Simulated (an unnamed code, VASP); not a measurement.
**BaZrO3 in VASP and in the unnamed code**

```
Ba Zr O
1.0
     4.19134    0.00000    0.00000
     0.00000    4.19134    0.00000
     0.00000    0.00000    4.19134
Ba Zr O
1 1 3
Cartesian
  0.0000 0.0000 0.0000
  2.0957 2.0957 2.0957
  0.0000 2.0957 2.0957
  2.0957 0.0000 2.0957
  2.0957 2.0957 0.0000
```

Alike in both runs: task electric field gradients; functional PBE; dispersion D3(BJ); k mesh 8 × 8 × 8; occupations fermi-dirac, width 0.02 eV; no spin polarisation.

```csv
,VASP,unnamed code
version,VASP 6.6.1,unnamed code
potentials or method,"VASP PAW PBE potentials, release 64 (Ba_sv, Zr_sv, O_h)","plane-wave PAW, scalar-relativistic"
plane-wave cutoff (eV),910,420
valence electrons in the cell,40,40
```

VASP gave:

```
gap on the k mesh at the Fermi level (eV)            : 3.19
size of Vzz on the site where it differs most (V/Å²) : 14.6
```

What did the unnamed code give for the same quantities?

gap on the k mesh at the Fermi level (eV): 3.24; size of Vzz on the site where it differs most (V/Å²): 12.8.

Neither program's run includes spin-orbit coupling. Noted on VASP's run: the cutoff is short for stress, so the pressure is rough.

Time and hardware:

|  | VASP | unnamed code |
| --- | --- | --- |
| wall time | not given | 4.3 s |
| run on | 1 core | 1 thread |
| processor | Intel Xeon 6975P-C (Granite Rapids) | AMD EPYC 9R14 (Zen 4) |
| launch command | `mpirun -np 1 vasp_std > vasp.out` | `dft run input.yaml --threads 1 --pin off --max-ram 3072MiB --backend cpu --events-out ev --progress --plain --runs-dir out` |

Each time is that of a single run on a host shared with other jobs, which can slow it. A run may also have computed things that aren't shown. The unnamed code was a development build. These times show the scale of the cost.
